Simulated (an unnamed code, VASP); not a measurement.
Na2Te2H in VASP and in the unnamed code

```xyz
10
Lattice="5.1079 0.0000 0.0000 0.0000 8.9178 0.0000 0.0000 0.0000 5.7661" Properties=species:S:1:pos:R:3 pbc="T T T"
Na    0.0000    0.0000    1.4095
Na    2.5539    4.4589    4.3566
Na    0.0000    0.0000    4.3566
Na    2.5539    4.4589    1.4095
Te    1.1919    7.1585    0.0000
Te    3.9160    1.7593    0.0000
Te    3.7458    6.2182    0.0000
Te    1.3621    2.6996    0.0000
H     2.5539    0.0000    0.0000
H     0.0000    4.4589    0.0000
```

Alike in both runs: task relaxation of cell and atoms; functional PBE; k mesh 3 × 2 × 3; occupations gaussian, width 0.2 eV; no spin polarisation.

|  | VASP | unnamed code |
| --- | --- | --- |
| version | VASP 6.6.1 | unnamed code |
| potentials or method | VASP PAW PBE potentials, release 64 (Na_pv, Te, H), cutoff 600 eV | scalar-relativistic, plane waves, PAW |
| valence electrons in the cell | 54 | 102 |

```csv
,VASP,unnamed code,unnamed code less VASP
"gap on the k mesh at the Fermi level, each at its own relaxed structure (eV)",none,none,-
relaxed volume (Å³/atom),42.79,43.74,+0.952
relaxed cell length with the largest relative difference (Å),7.610,7.745,+0.1344
```

A gap of «none» marks a metal or a gap that the smearing closes. VASP's potentials hold 54 valence electrons a cell and the unnamed code's 102, so a difference there can come from the potentials and not from the codes.

The k mesh is coarse, so the values compare programs but aren't converged. Neither program's run includes spin-orbit coupling. Noted on VASP's run: the volume moved by over 15 %.

Time and hardware:

- unnamed code: 141 s of wall time on 1 thread of an Arm Neoverse V1, started by `dft run input.yaml --threads 1 --pin off --max-ram 2560MiB --backend cpu --events-out ev --progress --plain --runs-dir out`.

Each time is that of a single run on a host shared with other jobs, which can slow it. The unnamed code's time covers its whole relaxation, of 12 steps. The unnamed code was a development build.
